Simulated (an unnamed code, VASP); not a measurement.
**Lu in VASP and in the unnamed code**

```
Lu
1.0
     5.42680    0.00000    0.00000
    -2.71340    4.69975    0.00000
     0.00000    0.00000    3.39919
Lu
3
Direct
  0.00000 0.00000 0.00000
  0.33333 0.66667 0.50000
  0.66667 0.33333 0.50000
```

Alike in both runs: functional r2SCAN; k mesh 7 × 7 × 9; occupations fermi-dirac, width 0.1 eV; no spin polarisation.

The unnamed code relaxed the structure, and its values are those at the end. VASP's run is a single point on that final structure, the one shown.

```csv
,VASP,unnamed code
version,VASP 6.6.1,unnamed code
potentials or method,"VASP PAW PBE potentials, release 64 (Lu)","plane waves (500 eV) with PAW, scalar-relativistic"
plane-wave cutoff (eV),520,500
valence electrons in the cell,75,75
```

|  | VASP | unnamed code | unnamed code less VASP |
| --- | --- | --- | --- |
| pressure (GPa) | 0.3 | 0.0 | -0.34 |

VASP's potentials were made for PBE, not for r2SCAN.

Spin-orbit coupling is off throughout.

Cost of the runs:

|  | VASP | unnamed code |
| --- | --- | --- |
| wall time | not given | 124 s |
| run on | 1 core | 1 thread |
| processor | Intel Xeon 6975P-C (Granite Rapids) | Intel Xeon Platinum 8259CL (Skylake/Cascade Lake) |
| launch command | `mpirun -np 1 vasp_std > vasp.out` | `dft run input.yaml --threads 1 --pin off --max-ram 3584MiB --backend cpu --events-out ev --progress --plain --runs-dir out` |

Each run was timed once on a shared host, so it is rough. The unnamed code's time covers its whole relaxation, of 4 steps. The unnamed code was a development build. These times show the scale of the cost.
